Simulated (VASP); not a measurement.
# Te (P3_121) in VASP: a series of runs

Runs on Te. Level: PBE. Tasks: single point, relaxation of volume and atoms at fixed shape.

Program: VASP 6.6.1. These are calculated values, not measurements. Logs are shortened: lines on timing, memory, paths and dates and some standing lists are left out, and cuts for length are marked.

### Step 1. The cell of the first run

It takes space group P3_121 (No. 152, trigonal). Conventional cell: a = 4.504 Å, b = 4.504 Å, c = 5.990 Å, α = 90.00°, β = 90.00°, γ = 120.00°. Within 3.8 Å of Te (site symmetry 2) lie 6 Te at 2.89 to 3.51 Å.

### Step 2. Single point, PBE

Input file INCAR:

```
  ALGO = Normal
  EDIFF = 1E-6
  ENCUT = 500
  GGA = PE
  GGA_COMPAT = False
  ISIF = 2
  ISMEAR = -1
  LASPH = True
  LCHARG = True
  LELF = True
  LREAL = False
  LVHAR = True
  LWAVE = False
  NBANDS = 16
  NELM = 120
  PREC = Accurate
  SIGMA = 0.05
```

Input file KPOINTS:

```
k-points
0
Gamma
  5 5 4
```

Input file POSCAR:

```
Te
1.0
    4.5036236657      0.0000000000      0.0000000000
   -2.2518118328      3.9002525036      0.0000000000
    0.0000000000      0.0000000000      5.9900014796
Te
3
Direct
    0.2677853572      0.0000000000      0.3333333333
    0.0000000000      0.2677853572      0.6666666667
    0.7322146428      0.7322146428      0.0000000000
```

Potentials or basis: VASP PAW PBE potentials, release 64 (Te).

Run with:

```console
> cat potpaw_PBE.64/Te/POTCAR > POTCAR
> mpirun -np 1 vasp_std > vasp.out
```

OUTCAR:

```text
EDIFF = 1E-6
   ENCUT = 500
   GGA = PE
   ISIF = 2
   ISMEAR = -1
   LASPH = True
   LREAL = False
   NELM = 120
   PREC = Accurate

 ion  position               nearest neighbor table
   1  0.268  0.000  0.333-   3 2.89   2 2.89   3 3.51   3 3.51   2 3.51   2 3.51
   2  0.000  0.268  0.667-   3 2.89   1 2.89   3 3.51   3 3.51   1 3.51   1 3.51
   3  0.732  0.732  0.000-   2 2.89   1 2.89   2 3.51   1 3.51   1 3.51   2 3.51

  LATTYP: Found a hexagonal cell.
 ALAT       =     4.5036236657
 C/A-ratio  =     1.3300404128

  Lattice vectors:

 A1 = (   4.5036236657,   0.0000000000,   0.0000000000)
 A2 = (  -2.2518118328,   3.9002525036,   0.0000000000)
 A3 = (   0.0000000000,   0.0000000000,   5.9900014796)

Analysis of symmetry for initial positions (statically):
=====================================================================
 Subroutine PRICEL returns:
 Original cell was already a primitive cell.

 Routine SETGRP: Setting up the symmetry group for a
 hexagonal supercell.

 Subroutine GETGRP returns: Found  6 space group operations
 (whereof  2 operations were pure point group operations)
 out of a pool of 24 trial point group operations.

The static configuration has the point symmetry C_2 .
 The point group associated with its full space group is D_3 .

Analysis of symmetry for dynamics (positions and initial velocities):
=====================================================================
 Subroutine PRICEL returns:
 Original cell was already a primitive cell.

 Routine SETGRP: Setting up the symmetry group for a
 hexagonal supercell.

 Subroutine GETGRP returns: Found  6 space group operations
 (whereof  2 operations were pure point group operations)
 out of a pool of 24 trial point group operations.

The dynamic configuration has the point symmetry C_2 .
 The point group associated with its full space group is D_3 .

 Subroutine INISYM returns: Found  6 space group operations
 (whereof  2 operations are pure point group operations),
 and found     1 'primitive' translations

----------------------------------------------------------------------------------------

                                     Primitive cell

  volume of cell :     105.2160

  direct lattice vectors                    reciprocal lattice vectors
     4.503623666  0.000000000  0.000000000     0.222043420  0.128196828  0.000000000
    -2.251811833  3.900252504  0.000000000     0.000000000  0.256393656  0.000000000
     0.000000000  0.000000000  5.990001480     0.000000000  0.000000000  0.166944867

  length of vectors
     4.503623666  4.503623666  5.990001480     0.256393656  0.256393656  0.166944867

  position of ions in fractional coordinates (direct lattice)
     0.267785357  0.000000000  0.333333333
     0.000000000  0.267785357  0.666666667
     0.732214643  0.732214643  0.000000000

  ion indices of the primitive-cell ions
   primitive index   ion index
                 1           1
                 2           2
                 3           3

----------------------------------------------------------------------------------------

 KPOINTS: k-points

Automatic generation of k-mesh.
 Grid dimensions read from file:
 generate k-points for:    5    5    4

 Generating k-lattice:

  Cartesian coordinates                     Fractional coordinates (reciprocal lattice)
     0.044408684  0.025639366  0.000000000     0.200000000 -0.000000000  0.000000000
     0.000000000  0.051278731  0.000000000     0.000000000  0.200000000  0.000000000
     0.000000000  0.000000000  0.041736217     0.000000000  0.000000000  0.250000000

  Length of vectors
     0.051278731  0.051278731  0.041736217

  Shift w.r.t. Gamma in fractional coordinates (k-lattice)
     0.000000000  0.000000000  0.000000000

 Subroutine IBZKPT returns following result:
 ===========================================

 Found     17 irreducible k-points:

 Following reciprocal coordinates:
            Coordinates               Weight
  0.000000  0.000000  0.000000      1.000000
  0.200000 -0.000000  0.000000      6.000000
  0.400000  0.000000  0.000000      6.000000
  0.200000  0.200000  0.000000      6.000000
  0.400000  0.200000  0.000000      6.000000
  0.000000  0.000000  0.250000      2.000000
[... 9 lines left out ...]
  0.200000  0.200000  0.500000      6.000000
  0.400000  0.200000  0.500000      6.000000
   k-points           NKPTS =     17   k-points in BZ     NKDIM =     17   number of bands    NBANDS=     16
   number of dos      NEDOS =    301   number of ions     NIONS =      3
   total plane-waves  NPLWV =  62208
   dimension x,y,z NGX =    36 NGY =   36 NGZ =   48
   dimension x,y,z NGXF=    72 NGYF=   72 NGZF=   96
   ions per type =               3
   NGX,Y,Z   is equivalent  to a cutoff of  13.29, 13.29, 13.32 a.u.
   NGXF,Y,Z  is equivalent  to a cutoff of  26.58, 26.58, 26.64 a.u.
 SYSTEM =  unknown system
   PREC   = accura    normal or accurate (medium, high low for compatibility)
   ISTART =      0    job   : 0-new  1-cont  2-samecut
   ICHARG =      2    charge: 1-file 2-atom 10-const
   ISPIN  =      1    spin polarized calculation?
   LNONCOLLINEAR =      F non collinear calculations
   LSORBIT =      F    spin-orbit coupling
   LASPH  =      T    aspherical Exc in radial PAW
   ENCUT  =  500.0 eV  36.75 Ry    6.06 a.u.   8.21  8.21 10.92*2*pi/ulx,y,z
   NELM   =    120;   NELMIN=  2; NELMDL= -5     # of ELM steps
   EDIFF  = 0.1E-05   stopping-criterion for ELM
   LREAL  =      F    real-space projection
   EDIFFG = 0.1E-04   stopping-criterion for IOM
   NSW    =      0    number of steps for IOM
   IBRION =     -1    ionic relax: 0-MD 1-quasi-New 2-CG
   NFREE  =      0    steps in history (QN), initial steepest desc. (CG)
   ISIF   =      2    stress and relaxation
   ISYM   =      2    0-nonsym 1-usesym 2-fastsym
   POTIM  = 0.5000    time-step for ionic-motion
   TEBEG  =    0.0;   TEEND  =   0.0 temperature during run
   PSTRESS=    0.0 pullay stress
   NELECT =      18.0000    total number of electrons
   NUPDOWN=      -1.0000    fix difference up-down
   EMIN   =  10.00;   EMAX   =-10.00  energy-range for DOS
   EFERMI =   0.00;   METHOD = LEGACY
   ISMEAR =    -1;   SIGMA  =   0.05  broadening in eV -4-tet -1-fermi 0-gaus
   EFERMI_NEDOS =   21; number of points for ismear=-14 and -15
   IALGO  =     38    algorithm
   IMIX   =      4    mixing-type and parameters
     AMIX     =   0.40;   BMIX     =  1.00
     AMIX_MAG =   1.60;   BMIX_MAG =  1.00
  volume/ion in A,a.u.               =      35.07       236.68
  Fermi-wavevector in a.u.,A,eV,Ry     =   0.908807  1.717397 11.237467  0.825930
  Thomas-Fermi vector in A             =   2.032777
   LORBIT       =      0    0 simple, 1 ext, 2 COOP (PROOUT), +10 PAW based schemes
   GGA     = PE    functional components
   LHFCALC =     F    Hartree Fock is set to
   AEXX    =    0.0000 exact exchange contribution
   IVDW    =     0    specifies the selected vdW correction
   LEPSILON=     F    determine dielectric tensor
   LRPA    =     F    only Hartree local field effects (RPA)
 non-spin polarized calculation
  energy-cutoff  :      500.00
  volume of cell :      105.22
 maximum number of plane-waves:      2682
 NGX is ok and might be reduce to    36

 number of electron      17.9999999 magnetization

 Free energy of the ion-electron system (eV)
  ---------------------------------------------------
  ext. energy  EPLUGINS =         0.00000000
  ---------------------------------------------------
  free energy    TOTEN  =        -9.42641861 eV

  energy without entropy =       -9.42623500  energy(sigma->0) =       -9.42632681

 E-fermi :   5.7588     XC(G=0):  -8.9262

 val. band max:        5.4495916123   @ k =   0.4000   0.2000   0.5000
 cond. band min:       6.0437417001   @ k =   0.0000   0.0000   0.5000
 fundamental gap:      0.5941500878
 Fermi energy:         5.7587683879

 k-point     1 :       0.0000    0.0000    0.0000
  band No.  band energies     occupation
      1      -7.8418      2.00000
      2      -4.6906      2.00000
      3      -4.6906      2.00000
      4       2.5949      2.00000
      5       2.8341      2.00000
      6       2.8341      2.00000
[... 8 lines left out ...]
     15      11.4290      0.00000
     16      11.8609      0.00000

 k-point     2 :       0.2000   -0.0000    0.0000
  band No.  band energies     occupation
      1      -7.5922      2.00000
      2      -4.7962      2.00000
      3      -4.6309      2.00000
      4       1.3775      2.00000
      5       2.0112      2.00000
      6       2.4393      2.00000
[... 8 lines left out ...]
     15      11.8019      0.00000
     16      12.3067      0.00000

 k-point     3 :       0.4000    0.0000    0.0000
  band No.  band energies     occupation
      1      -7.0114      2.00000
      2      -5.2413      2.00000
      3      -4.5187      2.00000
      4       0.8650      2.00000
      5       1.3464      2.00000
      6       2.0113      2.00000
[... 8 lines left out ...]
     15      13.2899      0.00000
     16      13.9005      0.00000

 k-point     4 :       0.2000    0.2000    0.0000
  band No.  band energies     occupation
      1      -7.1618      2.00000
      2      -4.9839      2.00000
      3      -4.6773      2.00000
      4       1.0278      2.00000
      5       1.1679      2.00000
      6       2.5157      2.00000
[... 8 lines left out ...]
     15      12.5548      0.00000
     16      13.7588      0.00000

 k-point     5 :       0.4000    0.2000    0.0000
  band No.  band energies     occupation
      1      -6.7628      2.00000
      2      -5.2456      2.00000
      3      -4.7514      2.00000
      4       1.0658      2.00000
      5       1.2394      2.00000
      6       2.3122      2.00000
[... 8 lines left out ...]
     15      12.4519      0.00000
     16      13.9839      0.00000

 k-point     6 :       0.0000    0.0000    0.2500
  band No.  band energies     occupation
      1      -7.6252      2.00000
      2      -5.9743      2.00000
      3      -3.3950      2.00000
      4       2.1558      2.00000
      5       2.7157      2.00000
      6       3.1091      2.00000
[... 8 lines left out ...]
     15      11.4740      0.00000
     16      11.6316      0.00000

 k-point     7 :       0.2000   -0.0000    0.2500
  band No.  band energies     occupation
      1      -7.3892      2.00000
      2      -5.8249      2.00000
      3      -3.7269      2.00000
      4       1.6337      2.00000
      5       2.2587      2.00000
      6       2.7637      2.00000
[... 8 lines left out ...]
     15      11.2495      0.00000
     16      11.7650      0.00000

 k-point     8 :       0.0000    0.2000    0.2500
  band No.  band energies     occupation
      1      -7.3815      2.00000
      2      -5.8644      2.00000
      3      -3.6392      2.00000
      4       1.4309      2.00000
      5       1.6983      2.00000
      6       2.5889      2.00000
[... 8 lines left out ...]
     15      11.6887      0.00000
     16      12.1545      0.00000

 k-point     9 :       0.4000    0.0000    0.2500
  band No.  band energies     occupation
      1      -6.8596      2.00000
      2      -5.5767      2.00000
      3      -4.4159      2.00000
      4       0.9391      2.00000
      5       1.4168      2.00000
      6       2.2094      2.00000
[... 8 lines left out ...]
     15      12.6271      0.00000
     16      13.1846      0.00000
[... 39 lines left out ...]
 k-point    12 :       0.4000    0.2000    0.2500
  band No.  band energies     occupation
      1      -6.6093      2.00000
      2      -5.6039      2.00000
      3      -4.5454      2.00000
      4       0.6123      2.00000
      5       0.9769      2.00000
      6       1.9204      2.00000
[... 8 lines left out ...]
     15      12.5040      0.00000
     16      13.1908      0.00000

 k-point    13 :       0.0000    0.0000    0.5000
  band No.  band energies     occupation
      1      -6.9877      2.00000
      2      -6.9877      2.00000
      3      -2.7475      2.00000
      4       1.7133      2.00000
      5       2.9733      2.00000
      6       2.9733      2.00000
[... 8 lines left out ...]
     15      10.8713      0.00000
     16      12.6469      0.00000

 k-point    14 :       0.2000   -0.0000    0.5000
  band No.  band energies     occupation
      1      -6.8098      2.00000
      2      -6.7531      2.00000
      3      -3.2364      2.00000
      4       1.4614      2.00000
      5       2.3390      2.00000
      6       2.6626      2.00000
[... 8 lines left out ...]
     15      11.6015      0.00000
     16      12.2315      0.00000

 k-point    15 :       0.4000    0.0000    0.5000
  band No.  band energies     occupation
      1      -6.4770      2.00000
      2      -6.1994      2.00000
      3      -4.1568      2.00000
      4       0.3078      2.00000
      5       1.9634      2.00000
      6       2.1520      2.00000
[... 8 lines left out ...]
     15      13.0981      0.00000
     16      13.2287      0.00000

 k-point    16 :       0.2000    0.2000    0.5000
  band No.  band energies     occupation
      1      -6.5106      2.00000
      2      -6.3841      2.00000
      3      -3.9142      2.00000
      4       0.8571      2.00000
      5       1.4397      2.00000
      6       1.7070      2.00000
[... 8 lines left out ...]
     15      12.0668      0.00000
     16      12.3852      0.00000

 k-point    17 :       0.4000    0.2000    0.5000
  band No.  band energies     occupation
      1      -6.2769      2.00000
      2      -6.0642      2.00000
      3      -4.4135      2.00000
      4       0.3040      2.00000
      5       1.1007      2.00000
      6       1.1632      2.00000
[... 8 lines left out ...]
     15      12.9553      0.00000
     16      13.1498      0.00000

------------------------ aborting loop because EDIFF is reached ----------------------------------------

  FORCE on cell =-STRESS in cart. coord.  units (eV):
  Direction    XX          YY          ZZ          XY          YZ          ZX
  --------------------------------------------------------------------------------------
  -------------------------------------------------------------------------------------
  Total        0.0543195      0.0543195     -0.0873318      0.0000000      0.0000000     -0.0000000
  in kB        0.8271507      0.8271507     -1.3298452      0.0000000      0.0000000     -0.0000000
  external PRESSURE =       0.1081520 kB  Pullay stress =       0.0000000 kB

 VOLUME and BASIS-vectors are now :
 -----------------------------------------------------------------------------
  energy-cutoff  :      500.00
  volume of cell :      105.22
      direct lattice vectors                 reciprocal lattice vectors
     4.503623666  0.000000000  0.000000000     0.222043420  0.128196828  0.000000000
    -2.251811833  3.900252504  0.000000000     0.000000000  0.256393656  0.000000000
     0.000000000  0.000000000  5.990001480     0.000000000  0.000000000  0.166944867

 POSITION                                       TOTAL-FORCE (eV/Angst)
 -----------------------------------------------------------------------------------
      1.20600      0.00000      1.99667         0.000971      0.000000     -0.000000
     -0.60300      1.04443      3.99333        -0.000485      0.000841      0.000000
      1.64881      2.85582      0.00000        -0.000485     -0.000841      0.000000
 -----------------------------------------------------------------------------------
    total drift:                                0.000000     -0.000000      0.000000

  FREE ENERGIE OF THE ION-ELECTRON SYSTEM (eV)
  ---------------------------------------------------
  free  energy   TOTEN  =        -9.4264186115 eV

  energy  without entropy=       -9.4262350012  energy(sigma->0) =       -9.42632681
```

Wall time 43 s (1 thread of Intel Xeon 8259CL, shared host); peak memory 0.24 GiB.

Results:

```yaml
Free_energy: -9.4264 eV
Pressure: 0.0 GPa
Band_gap_on_the_k_mesh: 0.59 eV (least direct gap 0.75 eV)
```

Stress tensor (GPa, compression positive):
```
 0.08  0.00  0.00
 0.00  0.08  0.00
 0.00  0.00 -0.13
```

Levels at points of the mesh, in eV from the valence-band top:
| k point | band 7 | band 8 | band 9 | band 10 | band 11 | band 12 |
| --- | --- | --- | --- | --- | --- | --- |
| (0.00, 0.00, 0.00) | -1.50 | -1.50 | -0.69 | 1.07 | 1.07 | 1.67 |
| (0.00, 0.00, 0.50) | -1.17 | -0.90 | -0.90 | 0.59 | 0.60 | 0.60 |

Caveat: spin-orbit coupling is left out, which moves the levels of the heavy elements. As with any semilocal functional, this PBE gap is likely too small.

[end of part 1 of 2]
